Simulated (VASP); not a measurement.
# SrCl (Pm-3m) in VASP: relaxation of cell and atoms with PBE

Aim: the relaxation of cell and atoms of SrCl with PBE.

Program: VASP 6.6.1. These are calculated values, not measurements. Logs are shortened: lines on timing, memory, paths and dates and some standing lists are left out, and cuts for length are marked.

**1. The cell of the first run**

The structure is cubic, space group Pm-3m (No. 221). Conventional cell: a = 3.836 Å, b = 3.836 Å, c = 3.836 Å, α = 90.00°, β = 90.00°, γ = 90.00°. Sr (site symmetry m-3m) has 8 Cl at 3.32 Å and 6 Sr at 3.84 Å within 4.4 Å. Cl (site symmetry m-3m) has 8 Sr at 3.32 Å and 6 Cl at 3.84 Å within 4.4 Å.

The cell was generated, and may not be a known phase.

**2. Relaxation of cell and atoms, PBE**

INCAR

```
PREC = Accurate ; ENCUT = 500
EDIFF = 1E-7 ; ISMEAR = 0
SIGMA = 0.1 ; LREAL = False
LASPH = True ; NELM = 120
ALGO = Normal ; ISIF = 3
LWAVE = False ; LCHARG = False
GGA = PE ; IBRION = 2
NSW = 90 ; EDIFFG = -0.04
GGA_COMPAT = False ; NELMIN = 4
```

KPOINTS

```
Automatic mesh
0
Gamma
  4 4 4
```

POSCAR

```
SrCl
1.0
    3.8363435900      0.0000000000      0.0000000000
    0.0000000000      3.8363435900      0.0000000000
    0.0000000000      0.0000000000      3.8363435900
Sr Cl
1 1
Direct
    0.5000000000      0.5000000000      0.5000000000
    0.0000000000      0.0000000000      0.0000000000
```

Potentials or basis: VASP PAW PBE potentials, release 64 (Sr_sv, Cl).

Launch:

```bash
$ cat potpaw_PBE.64/Sr_sv/POTCAR potpaw_PBE.64/Cl/POTCAR > POTCAR
$ mpirun -np 1 vasp_std > vasp.out
```

OUTCAR:

```text
PREC = Accurate
   ENCUT = 500
   EDIFF = 1E-7
   ISMEAR = 0
   LREAL = False
   LASPH = True
   NELM = 120
   ISIF = 3
   GGA = PE
   IBRION = 2
   NSW = 90
   EDIFFG = -0.04
   NELMIN = 4

 ion  position               nearest neighbor table
   1  0.500  0.500  0.500-   2 3.32   2 3.32   2 3.32   2 3.32   2 3.32   2 3.32   2 3.32   2 3.32

   2  0.000  0.000  0.000-   1 3.32   1 3.32   1 3.32   1 3.32   1 3.32   1 3.32   1 3.32   1 3.32

  LATTYP: Found a simple cubic cell.
 ALAT       =     3.8363435900

  Lattice vectors:

 A1 = (   3.8363435900,   0.0000000000,   0.0000000000)
 A2 = (   0.0000000000,   3.8363435900,   0.0000000000)
 A3 = (   0.0000000000,   0.0000000000,   3.8363435900)

Analysis of symmetry for initial positions (statically):
=====================================================================
 Subroutine PRICEL returns:
 Original cell was already a primitive cell.

 Routine SETGRP: Setting up the symmetry group for a
 simple cubic supercell.

 Subroutine GETGRP returns: Found 48 space group operations
 (whereof 48 operations were pure point group operations)
 out of a pool of 48 trial point group operations.

The static configuration has the point symmetry O_h .

Analysis of symmetry for dynamics (positions and initial velocities):
=====================================================================
 Subroutine PRICEL returns:
 Original cell was already a primitive cell.

 Routine SETGRP: Setting up the symmetry group for a
 simple cubic supercell.

 Subroutine GETGRP returns: Found 48 space group operations
 (whereof 48 operations were pure point group operations)
 out of a pool of 48 trial point group operations.

The dynamic configuration has the point symmetry O_h .

 Subroutine INISYM returns: Found 48 space group operations
 (whereof 48 operations are pure point group operations),
 and found     1 'primitive' translations

----------------------------------------------------------------------------------------

                                     Primitive cell

  volume of cell :      56.4615

  direct lattice vectors                    reciprocal lattice vectors
     3.836343590  0.000000000  0.000000000     0.260664869  0.000000000  0.000000000
[... 60 lines left out ...]
   NGXF,Y,Z  is equivalent  to a cutoff of  24.27, 24.27, 24.27 a.u.
 SYSTEM =  unknown system
   PREC   = accura    normal or accurate (medium, high low for compatibility)
   ISTART =      0    job   : 0-new  1-cont  2-samecut
   ICHARG =      2    charge: 1-file 2-atom 10-const
   ISPIN  =      1    spin polarized calculation?
   LNONCOLLINEAR =      F non collinear calculations
   LSORBIT =      F    spin-orbit coupling
   LASPH  =      T    aspherical Exc in radial PAW
   ENCUT  =  500.0 eV  36.75 Ry    6.06 a.u.   6.99  6.99  6.99*2*pi/ulx,y,z
   NELM   =    120;   NELMIN=  4; NELMDL= -5     # of ELM steps
   EDIFF  = 0.1E-06   stopping-criterion for ELM
   LREAL  =      F    real-space projection
   EDIFFG = -.4E-01   stopping-criterion for IOM
   NSW    =     90    number of steps for IOM
   IBRION =      2    ionic relax: 0-MD 1-quasi-New 2-CG
   NFREE  =      1    steps in history (QN), initial steepest desc. (CG)
   ISIF   =      3    stress and relaxation
   ISYM   =      2    0-nonsym 1-usesym 2-fastsym
   POTIM  = 0.5000    time-step for ionic-motion
   TEBEG  =    0.0;   TEEND  =   0.0 temperature during run
   PSTRESS=    0.0 pullay stress
   NELECT =      17.0000    total number of electrons
   NUPDOWN=      -1.0000    fix difference up-down
   EMIN   =  10.00;   EMAX   =-10.00  energy-range for DOS
   EFERMI =   0.00;   METHOD = LEGACY
   ISMEAR =     0;   SIGMA  =   0.10  broadening in eV -4-tet -1-fermi 0-gaus
   EFERMI_NEDOS =   21; number of points for ismear=-14 and -15
   IALGO  =     38    algorithm
   IMIX   =      4    mixing-type and parameters
     AMIX     =   0.40;   BMIX     =  1.00
     AMIX_MAG =   1.60;   BMIX_MAG =  1.00
  volume/ion in A,a.u.               =      28.23       190.51
  Fermi-wavevector in a.u.,A,eV,Ry     =   1.097254  2.073508 16.380942  1.203965
  Thomas-Fermi vector in A             =   2.233610
   LORBIT       =      0    0 simple, 1 ext, 2 COOP (PROOUT), +10 PAW based schemes
   GGA     = PE    functional components
   LHFCALC =     F    Hartree Fock is set to
   AEXX    =    0.0000 exact exchange contribution
   IVDW    =     0    specifies the selected vdW correction
   LEPSILON=     F    determine dielectric tensor
   LRPA    =     F    only Hartree local field effects (RPA)
 conjugate gradient relaxation of ions
 non-spin polarized calculation
 Gauss-broadening in eV      SIGMA  =   0.10
  energy-cutoff  :      500.00
  volume of cell :       56.46
 maximum number of plane-waves:      1472
 NGX is ok and might be reduce to    28

--------------------------------------- Ionic step        1  -------------------------------------------

 number of electron      17.0000005 magnetization

 Free energy of the ion-electron system (eV)
  ---------------------------------------------------
  ext. energy  EPLUGINS =         0.00000000
  ---------------------------------------------------
  free energy    TOTEN  =        -6.03473720 eV

  energy without entropy =       -6.01452995  energy(sigma->0) =       -6.02463358

------------------------ aborting loop because EDIFF is reached ----------------------------------------

  FORCE on cell =-STRESS in cart. coord.  units (eV):
  Direction    XX          YY          ZZ          XY          YZ          ZX
  --------------------------------------------------------------------------------------
  -------------------------------------------------------------------------------------
  Total        0.1917290      0.1917290      0.1917290     -0.0000000      0.0000000     -0.0000000
  in kB        5.4405881      5.4405881      5.4405881     -0.0000000      0.0000000     -0.0000000
  external PRESSURE =       5.4405881 kB  Pullay stress =       0.0000000 kB
[... 59 lines left out ...]
--------------------------------------- Ionic step        3  -------------------------------------------

 number of electron      17.0000000 magnetization

 Free energy of the ion-electron system (eV)
  ---------------------------------------------------
  ext. energy  EPLUGINS =         0.00000000
  ---------------------------------------------------
  free energy    TOTEN  =        -6.03837377 eV

  energy without entropy =       -6.01798901  energy(sigma->0) =       -6.02818139

 E-fermi :   5.0235     XC(G=0):  -8.7432

 val. band max:        4.9915251139   @ k =   0.2500   0.2500   0.0000
 cond. band min:       5.0241836326   @ k =   0.5000   0.2500   0.0000
 fundamental gap:      0.0326585186
 Fermi energy:         5.0234547885

 k-point     1 :       0.0000    0.0000    0.0000
  band No.  band energies     occupation
      1     -32.3396      2.00000
      2     -14.2434      2.00000
      3     -14.2434      2.00000
      4     -14.2434      2.00000
      5     -12.9045      2.00000
      6      -0.6073      2.00000
      7      -0.6073      2.00000
      8      -0.6073      2.00000
      9       3.1915      2.00000
     10       4.4588      2.00000
     11       4.4588      2.00000
     12       8.7241      0.00000
[... 162 lines left out ...]
  FREE ENERGIE OF THE ION-ELECTRON SYSTEM (eV)
  ---------------------------------------------------
  free  energy   TOTEN  =        -6.0383737726 eV

  energy  without entropy=       -6.0179890093  energy(sigma->0) =       -6.02818139

 reached required accuracy - stopping structural energy minimisation
```

OSZICAR:

```text
N       E                     dE             d eps       ncg     rms          rms(c)
DAV:   1     0.774271745909E+02    0.77427E+02   -0.75803E+03   240   0.115E+03
DAV:   2    -0.171178906137E+01   -0.79139E+02   -0.75459E+02   324   0.225E+02
DAV:   3    -0.591527871730E+01   -0.42035E+01   -0.41371E+01   356   0.485E+01
[... 27 lines left out ...]
DAV:   6    -0.603837808183E+01   -0.11724E-03   -0.17137E-04   348   0.914E-02    0.488E-02
DAV:   7    -0.603837389856E+01    0.41833E-05   -0.16476E-05   320   0.318E-02    0.199E-02
DAV:   8    -0.603837336214E+01    0.53643E-06   -0.32265E-06   416   0.103E-02    0.152E-03
DAV:   9    -0.603837371389E+01   -0.35175E-06   -0.29671E-07   220   0.257E-03    0.144E-03
DAV:  10    -0.603837377264E+01   -0.58751E-07   -0.20156E-08   128   0.118E-03
   3 F= -.60383738E+01 E0= -.60281814E+01  d E =-.363657E-02
```

CONTCAR:

```text
SrCl
   1.00000000000000
     3.8967179133932710    0.0000000000000000   -0.0000000000000000
    -0.0000000000000000    3.8967179133932710    0.0000000000000000
    -0.0000000000000000    0.0000000000000000    3.8967179133932710
  Sr              Cl
     1     1
Direct
     0.5000000000000000    0.5000000000000000    0.5000000000000000
     0.0000000000000000    0.0000000000000000    0.0000000000000000

  0.00000000E+00  0.00000000E+00  0.00000000E+00
  0.00000000E+00  0.00000000E+00  0.00000000E+00
```

Wall time 12 s (1 thread of Intel Xeon 8481C, shared host); peak memory 0.16 GiB.

What came out:

```yaml
Free_energy: -6.0384 eV
Relaxed_volume: 29.58 Å³/atom
Relaxed_cell: a = 3.897 Å, b = 3.897 Å, c = 3.897 Å, α = 90.00°, β = 90.00°, γ = 90.00°
Space_group_after_relaxing_to_0.1_Å: Pm-3m (No. 221)
Energy_gained_by_relaxing: 1.8 meV/atom
Ionic_steps: 3
Pressure_after_relaxing: -0.1 GPa
Band_gap_on_the_k_mesh: zero (an odd number of electrons rules out a gap without spin polarisation)
```

Step by step:
```csv
step,energy change (eV),largest force (eV/Å),pressure (GPa),volume (Å³)
1,0.0000,0.0000,0.54,56.46
2,-0.0021,0.0000,0.33,57.25
3,-0.0036,0.0000,-0.05,59.17
```

Final structure:
```
CELL_PARAMETERS angstrom
3.89672 0.00000 0.00000
0.00000 3.89672 0.00000
0.00000 0.00000 3.89672
ATOMIC_POSITIONS crystal
Sr 0.50000 0.50000 0.50000
Cl 0.00000 0.00000 0.00000
```

Levels at points of the mesh, in eV from the Fermi level:
| k point | band 4 | band 5 | band 6 | band 7 | band 8 | band 9 | band 10 | band 11 | band 12 |
| --- | --- | --- | --- | --- | --- | --- | --- | --- | --- |
| (0.00, 0.00, 0.00) | -19.27 | -17.93 | -5.63 | -5.63 | -5.63 | -1.83 | -0.56 | -0.56 | 3.70 |
| (0.50, 0.00, 0.00) | -19.24 | -17.56 | -7.31 | -5.69 | -5.69 | 0.38 | 1.34 | 1.58 | 3.43 |
| (0.50, 0.50, 0.00) | -19.21 | -17.68 | -6.60 | -6.60 | -5.43 | -0.75 | 0.43 | 2.00 | 2.00 |
| (0.50, 0.50, 0.50) | -19.46 | -17.55 | -6.83 | -6.83 | -6.83 | 2.70 | 2.70 | 2.70 | 2.92 |

Caveat: the k points lie up to 0.40 Å⁻¹ apart in the final cell, too coarse for converged energies and pressures of a metal; an odd number of electrons without spin polarisation forces a metal; a magnetic or distorted state may lie lower.

The gap in the log of VASP goes by the Fermi energy; the results here count the filled bands.